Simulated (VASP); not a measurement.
# CmTlO2 (R-3m) in VASP: single point with PBEsol

Aim: the single point of CmTlO2 with PBEsol.

All numbers are computed with VASP 6.6.1; they aren't measurements. Logs are shortened: lines on timing, memory, paths and dates and some standing lists are left out, and cuts for length are marked.

**1. The cell of the first run**

The structure is trigonal, space group R-3m (No. 166). The conventional cell has a = 3.574 Å, b = 3.574 Å, c = 19.042 Å, α = 90.00°, β = 90.00°, γ = 120.00°. Within 3.8 Å of Tl (site symmetry -3m) lie 6 O at 2.90 Å and 6 Tl at 3.57 Å and 6 Cm at 3.79 Å. Within 3.1 Å of Cm (site symmetry -3m) lie 6 O at 2.35 Å. Within 3.1 Å of O (site symmetry 3m) lie 3 Cm at 2.35 Å and 3 Tl at 2.90 Å and 3 O at 3.06 Å.

**2. Single point, PBEsol, collinear spin**

Contents of INCAR:

```
SYSTEM = CmTlO2
ALGO     = Normal         ! electronic algorithm
EDIFF    = 1E-7           ! SCF threshold, eV
ENCUT    = 520            ! plane-wave cutoff, eV
GGA      = PS             ! functional
ISIF     = 2              ! what is computed and relaxed
ISMEAR   = 0              ! smearing method
ISPIN    = 2              ! spin polarisation
LASPH    = .True.         ! aspherical terms in the spheres
LCHARG   = .False.        ! write CHGCAR
LMAXMIX  = 6              ! l up to which the mixer works
LORBIT   = 11             ! projections on sites
LREAL    = .False.        ! projectors in reciprocal space
LWAVE    = .False.        ! write WAVECAR
MAGMOM   = 0 6.89 0 0     ! initial moments
NBANDS   = 34             ! bands
NELM     = 150            ! most SCF steps
PREC     = Accurate       ! precision mode
SIGMA    = 0.05           ! smearing width, eV
```

Contents of KPOINTS:

```
k-points
0
Gamma
  10 10 10
  0 0 0
```

Contents of POSCAR:

```
CmTlO2
1.0
    1.7869678685      1.0317063800      6.3472276651
   -1.7869678685      1.0317063800      6.3472276651
    0.0000000000     -2.0634127597      6.3472276652
Tl Cm O
1 1 2
Direct
    0.5000000000      0.5000000000      0.5000000000
    0.0000000000      0.0000000000      0.0000000000
    0.2738902159      0.2738902159      0.2738902159
    0.7261097841      0.7261097841      0.7261097841
```

Potentials or basis: VASP PAW PBE potentials, release 64 (Tl_d, Cm, O).

The run is started by

```sh
$ cat potpaw_PBE.64/Tl_d/POTCAR potpaw_PBE.64/Cm/POTCAR potpaw_PBE.64/O/POTCAR > POTCAR
$ mpirun -np 1 vasp_std > vasp.out
```

OUTCAR:

```text
SYSTEM = CmTlO2
   EDIFF = 1E-7
   ENCUT = 520
   GGA = PS
   ISIF = 2
   ISMEAR = 0
   ISPIN = 2
   LASPH = .True.
   LORBIT = 11
   LREAL = .False.
   NELM = 150
   PREC = Accurate

 ion  position               nearest neighbor table
   1  0.500  0.500  0.500-   3 2.90   3 2.90   4 2.90   4 2.90   3 2.90   4 2.90   2 3.79   2 3.79
                             2 3.79   2 3.79   2 3.79   2 3.79
   2  0.000  0.000  0.000-   4 2.35   4 2.35   3 2.35   3 2.35   4 2.35   3 2.35   1 3.79   1 3.79
                             1 3.79   1 3.79   1 3.79   1 3.79
   3  0.274  0.274  0.274-   2 2.35   2 2.35   2 2.35   1 2.90   1 2.90   1 2.90
   4  0.726  0.726  0.726-   2 2.35   2 2.35   2 2.35   1 2.90   1 2.90   1 2.90

  LATTYP: Found a trigonal (rhomboedric) cell.
 ALAT       =     6.6742019186
 COS(alpha) =     0.8566278494

  Lattice vectors:

 A1 = (   1.7869678685,   1.0317063800,   6.3472276651)
 A2 = (  -1.7869678685,   1.0317063800,   6.3472276651)
 A3 = (   0.0000000000,  -2.0634127597,   6.3472276652)

Analysis of symmetry for initial positions (statically):
=====================================================================
 Subroutine PRICEL returns:
 Original cell was already a primitive cell.

 Routine SETGRP: Setting up the symmetry group for a
 trigonal (rhombohedral) supercell.

 Subroutine GETGRP returns: Found 12 space group operations
 (whereof 12 operations were pure point group operations)
 out of a pool of 12 trial point group operations.

The static configuration has the point symmetry D_3d.

Analysis of symmetry for dynamics (positions and initial velocities):
=====================================================================
 Subroutine PRICEL returns:
 Original cell was already a primitive cell.

 Routine SETGRP: Setting up the symmetry group for a
 trigonal (rhombohedral) supercell.

 Subroutine GETGRP returns: Found 12 space group operations
 (whereof 12 operations were pure point group operations)
 out of a pool of 12 trial point group operations.

The dynamic configuration has the point symmetry D_3d.

Analysis of structural, dynamic, and magnetic symmetry:
=====================================================================
 Subroutine PRICEL returns:
 Original cell was already a primitive cell.

 Routine SETGRP: Setting up the symmetry group for a
[... 137 lines left out ...]
   AEXX    =    0.0000 exact exchange contribution
   IVDW    =     0    specifies the selected vdW correction
   LEPSILON=     F    determine dielectric tensor
   LRPA    =     F    only Hartree local field effects (RPA)
 spin polarized calculation
 Gauss-broadening in eV      SIGMA  =   0.05
  energy-cutoff  :      520.00
  volume of cell :       70.21
 maximum number of plane-waves:      1931
 NGX is ok and might be reduce to    50
   NGX = 25   NGY = 25   NGZ = 25

 number of electron      43.0000004 magnetization       6.9999068

 Free energy of the ion-electron system (eV)
  ---------------------------------------------------
  ext. energy  EPLUGINS =         0.00000000
  ---------------------------------------------------
  free energy    TOTEN  =       -39.70137068 eV

  energy without entropy =      -39.70135538  energy(sigma->0) =      -39.70136303

 E-fermi :   7.6287     XC(G=0): -11.0997

 val. band max:        7.5838260955   @ k =   0.5000   0.5000   0.5000
 cond. band min:       7.6969331343   @ k =   0.5000   0.0000   0.0000
 fundamental gap:      0.1131070388
 Fermi energy:         7.6287119813

 spin component 1

 k-point     1 :       0.0000    0.0000    0.0000
  band No.  band energies     occupation
      1     -43.4478      1.00000
      2     -14.2621      1.00000
      3     -12.9996      1.00000
      4     -12.9996      1.00000
      5     -10.7081      1.00000
      6      -9.0408      1.00000
[... 853 lines left out ...]
     32      15.8108      0.00000
     33      16.0179      0.00000

 [... further k-points ...]

 spin component 2

 k-point     1 :       0.0000    0.0000    0.0000
  band No.  band energies     occupation
      1     -39.8495      1.00000
      2     -12.5120      1.00000
      3     -10.6087      1.00000
      4     -10.3661      1.00000
      5     -10.3661      1.00000
      6      -8.1341      1.00000
[... 853 lines left out ...]
     32      16.5915      0.00000
     33      16.9793      0.00000

 [... further k-points ...]

 [bands above 33 left out]

------------------------ aborting loop because EDIFF is reached ----------------------------------------

  FORCE on cell =-STRESS in cart. coord.  units (eV):
  Direction    XX          YY          ZZ          XY          YZ          ZX
  --------------------------------------------------------------------------------------
  -------------------------------------------------------------------------------------
  Total       -0.1211318     -0.1211318     -0.0503896      0.0000000      0.0000000      0.0000000
  in kB       -2.7641434     -2.7641434     -1.1498550      0.0000000      0.0000000      0.0000000
  external PRESSURE =      -2.2260473 kB  Pullay stress =       0.0000000 kB

 VOLUME and BASIS-vectors are now :
 -----------------------------------------------------------------------------
  energy-cutoff  :      520.00
  volume of cell :       70.21
      direct lattice vectors                 reciprocal lattice vectors
     1.786967868  1.031706380  6.347227665     0.279803576  0.161544670  0.052516366
    -1.786967868  1.031706380  6.347227665    -0.279803576  0.161544670  0.052516366
     0.000000000 -2.063412760  6.347227665     0.000000000 -0.323089340  0.052516366

 POSITION                                       TOTAL-FORCE (eV/Angst)
 -----------------------------------------------------------------------------------
      0.00000      0.00000      9.52084         0.000000     -0.000000      0.000000
      0.00000      0.00000      0.00000        -0.000000     -0.000000      0.000000
      0.00000      0.00000      5.21533        -0.000000      0.000000      0.027148
      0.00000      0.00000     13.82635        -0.000000     -0.000000     -0.027148
 -----------------------------------------------------------------------------------
    total drift:                                0.000000      0.000000     -0.000000

  FREE ENERGIE OF THE ION-ELECTRON SYSTEM (eV)
  ---------------------------------------------------
  free  energy   TOTEN  =       -39.7013706802 eV

  energy  without entropy=      -39.7013553828  energy(sigma->0) =      -39.70136303

 total charge

# of ion       s       p       d       f       tot
--------------------------------------------------
    1        1.272   0.201   9.669   0.000  11.141
    2        2.151   6.315   0.756   7.107  16.329
    3        1.567   3.378   0.000   0.000   4.945
    4        1.567   3.378   0.000   0.000   4.945
--------------------------------------------------
tot          6.557  13.272  10.425   7.107  37.360

 magnetization (x)

# of ion       s       p       d       f       tot
--------------------------------------------------
    1       -0.000   0.018   0.003   0.000   0.021
    2        0.019  -0.088   0.091   6.626   6.648
    3        0.001   0.008   0.000   0.000   0.008
    4        0.001   0.008   0.000   0.000   0.008
--------------------------------------------------
tot          0.019  -0.055   0.094   6.626   6.685
```

It took 50 min on 1 thread of AMD EPYC 7R43 (Zen 3), shared host; peak memory 0.75 GiB.

What came out:

| Property | Result |
| --- | --- |
| Free energy | -39.7014 eV |
| Pressure | -0.2 GPa |
| Largest force | 0.027 eV/Å |
| Band gap on the k mesh | 0.11 eV (least direct gap 0.18 eV) |
| Net moment | 7.00 μB per cell |
| Site moments | Tl +0.02; Cm +6.65; O +0.01 μB |
| Valence electrons inside the program's atomic spheres | Tl 11.14; Cm 16.33; O 4.95 |

Forces on the atoms (eV/Å):
```
Tl   0.000  0.000  0.000
Cm   0.000  0.000  0.000
O    0.000  0.000  0.027
O    0.000  0.000 -0.027
```

Caveat: the magnetic or orbital state may not be the lowest; the PAW data sets were made with another functional, which shifts forces and pressure a little; spin-orbit coupling is left out, which moves the levels of the heavy elements. A k mesh can miss the band edges.
